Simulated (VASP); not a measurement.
Set up this calculation in VASP 6.6.1, as the native input.

| Item | Value |
| --- | --- |
| Task | single point |
| Functional | PBE |
| Potentials or basis | VASP PAW PBE potentials, release 64 (Mn_pv, O) |
| Cutoff | 520 eV |
| k mesh | 14 × 14 × 14 |
| Occupations | gaussian, width 0.05 eV |
| Spin | no spin polarisation |
| Dipole correction | no |
| Further INCAR settings | ALGO = Normal; EDIFF = 1e-06; NBANDS = 16 |

The structure of MnO lies in POSCAR:

```
MnO
1.0
    0.0000000000      2.2200320392      2.2200320392
    2.2200320392      0.0000000000      2.2200320392
    2.2200320392      2.2200320392      0.0000000000
Mn O
1 1
Direct
    0.0000000000      0.0000000000      0.0000000000
    0.5000000000      0.5000000000      0.5000000000
```

One way to write it, as run:

INCAR

```
SYSTEM = MnO
  PREC = Accurate
  ENCUT = 520
  EDIFF = 1E-6
  ISMEAR = 0
  SIGMA = 0.05
  LREAL = .False.
  LASPH = .True.
  NELM = 80
  ALGO = Normal
  ISIF = 2
  LWAVE = .False.
  LCHARG = .True.
  GGA = PE
  LELF = .True.
  LVHAR = .True.
  NBANDS = 16
```

KPOINTS

```
Automatic mesh
0
Gamma
  14 14 14
  0 0 0
```

Potentials or basis: VASP PAW PBE potentials, release 64 (Mn_pv, O).

Run with:

```bash
$ cat potpaw_PBE.64/Mn_pv/POTCAR potpaw_PBE.64/O/POTCAR > POTCAR
$ mpirun -np 1 vasp_std > vasp.out
```

Results of the run:

```json
{"Pressure": "-33.7 GPa", "Band gap on the k mesh": "zero (an odd number of electrons rules out a gap without spin polarisation)"}
```

Caveat: the cell stands under tension; an odd number of electrons without spin polarisation forces a metal; a magnetic or distorted state may lie lower; the run has no spin polarisation; semilocal functionals often make such compounds metallic where correlation or magnetic order opens a gap, which also shifts bond lengths.

It took 38 s on 1 thread of Intel Xeon 8259CL (shared host), peak memory 0.16 GiB.
